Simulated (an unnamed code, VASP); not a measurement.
# Cd3O2 in VASP and in the unnamed code

The input INCAR:

```
SYSTEM = Cd3O2
ALGO = Normal
EDIFF = 1E-6
EDIFFG = -0.08
ENCUT = 600
GGA = PE
IBRION = 2
ISIF = 3
ISMEAR = 0
LASPH = .TRUE.
LCHARG = .FALSE.
LREAL = .FALSE.
LWAVE = .FALSE.
NELM = 60
NSW = 36
PREC = Accurate
SIGMA = 0.2
```

Contents of KPOINTS:

```
k-points
0
G
  4 4 3
  0 0 0
```

The input POSCAR:

```
Cd3O2
1.0
    3.8180799900      0.0000000000      0.0000000000
    0.0000000000      3.8180799900      0.0000000000
    0.0000000000      0.0000000000      5.6235692100
Cd O
3 2
Direct
    0.5000000000      0.0000000000      0.9934612500
    0.0000000000      0.5000000000      0.9934612500
    0.0000000000      0.0000000000      0.2721384500
    0.0000000000      0.0000000000      0.7211286400
    0.5000000000      0.5000000000      0.2898103300
```

Input for the unnamed code:

```yaml
crystal:
  lattice:
    - [3.81807999, 0.0, 0.0]
    - [0.0, 3.81807999, 0.0]
    - [0.0, 0.0, 5.62356921]
  atoms:
    - { symbol: Cd, position: [0.5, 0.0, 0.99346125] }
    - { symbol: Cd, position: [0.0, 0.5, 0.99346125] }
    - { symbol: Cd, position: [0.0, 0.0, 0.27213845] }
    - { symbol: O, position: [0.0, 0.0, 0.72112864] }
    - { symbol: O, position: [0.5, 0.5, 0.28981033] }
basis:
  ecutwfc: 420
kpoints:
  mp_grid: { grid: [4, 4, 3] }
hamiltonian:
  xc: pbe
scf:
  occupations: { method: gaussian, width: 0.2 }
  lower_state_search: "off"
output:
  forces: true
  stress: true
  eigenvalues: true
relax:
  adjacent_minimum: "off"
  f_tol: 0.08
  max_steps: 16
  cell: { stress_tol: 0.8 }
```

Change from the starting cell: species swapped into the Cu3Te2 type (P4mm, No. 99).

Alike in both runs: task relaxation of cell and atoms; functional PBE; k mesh 4 × 4 × 3; occupations gaussian, width 0.2 eV; no spin polarisation.

|  | VASP | unnamed code |
| --- | --- | --- |
| version | VASP 6.6.1 | unnamed code |
| potentials or method | VASP PAW PBE potentials, release 64 (Cd, O), cutoff 600 eV | scalar-relativistic, plane waves, PAW |
| valence electrons in the cell | 48 | 72 |

```tsv
	VASP	unnamed code	unnamed code less VASP
gap on the k mesh at the Fermi level, each at its own relaxed structure (eV)	0.30	0.34	+0.040
relaxed volume (Å³/atom)	22.03	22.16	+0.132
relaxed cell length with the largest relative difference (Å)	5.691	5.715	+0.0236
```

VASP's potentials hold 48 valence electrons a cell and the unnamed code's 72, so a difference there can come from the potentials and not from the codes.

Noted on VASP's run: the volume moved by over 15 %.

Time and hardware:

- unnamed code: 79 s of wall time on 1 thread of an Arm Neoverse V2, started by `dft run input.yaml --threads 1 --pin off --max-ram 2560MiB --backend cpu --events-out ev --progress --plain --runs-dir out`.

Each run was timed once on a shared host, so it is rough. The unnamed code's time covers its whole relaxation, of 16 steps. The unnamed code was a development build. These times show the scale of the cost.
